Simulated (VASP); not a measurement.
Dy3C: single point with PBE

Crystal: Dy3C.

```
Dy C
1.0
    -1.77395    1.77395    7.18386
     1.77395   -1.77395    7.18386
     1.77395    1.77395   -7.18386
Dy C
3 1
Direct
  0.16541 0.16541 0.00000
  0.83459 0.83459 0.00000
  0.50000 0.50000 0.00000
  0.00000 0.00000 0.00000
```

* Program: VASP 6.6.1
* Task: single point
* Functional: PBE
* Potentials or basis: VASP PAW PBE potentials, release 64 (Dy_3, C), 4f in core
* Cutoff: 600 eV
* k mesh: 14 × 14 × 14
* Occupations: gaussian, width 0.1 eV
* Spin: no spin polarisation

The pressure is 4.9 GPa and the largest force is 0.026 eV/Å. The band gap on the k mesh is zero (an odd number of electrons rules out a gap without spin polarisation).

Forces on the atoms (eV/Å):
```
Dy   0.000  0.000  0.026
Dy   0.000  0.000 -0.026
Dy   0.000  0.000  0.000
C    0.000  0.000  0.000
```

Stress tensor (GPa, compression positive):
```
4.89 0.00 0.00
0.00 4.89 0.00
0.00 0.00 4.98
```

Levels at points of the mesh, in eV from the Fermi level:
```tsv
k point	band 11	band 12	band 13	band 14	band 15	band 16	band 17	band 18	band 19	band 20
(0.00, 0.00, 0.00)	-4.03	-2.15	-1.61	-0.49	-0.30	0.31	0.31	1.86	2.04	2.04
(0.50, 0.00, 0.00)	-3.88	-2.95	-1.90	-1.29	-0.41	0.23	1.00	1.36	1.38	1.96
(0.50, 0.50, 0.00)	-1.75	-1.70	-1.50	-1.14	-0.85	-0.29	-0.13	0.94	1.48	4.03
(0.50, 0.50, 0.50)	-4.31	-2.75	-0.99	-0.86	0.15	0.15	1.07	1.37	2.72	2.72
```

It took 24 min on 1 thread of Intel(R) Xeon(R) 6975P-C (Granite Rapids), on a shared host, peak memory 0.94 GiB.

Caveat: the cell stands under pressure; spin-orbit coupling is left out, which moves the levels of the heavy elements; the 4f electrons are frozen in the core, so they carry no moment and show no levels. Spin polarisation is off, so any magnetic state and its effect on volume and gap are missing.
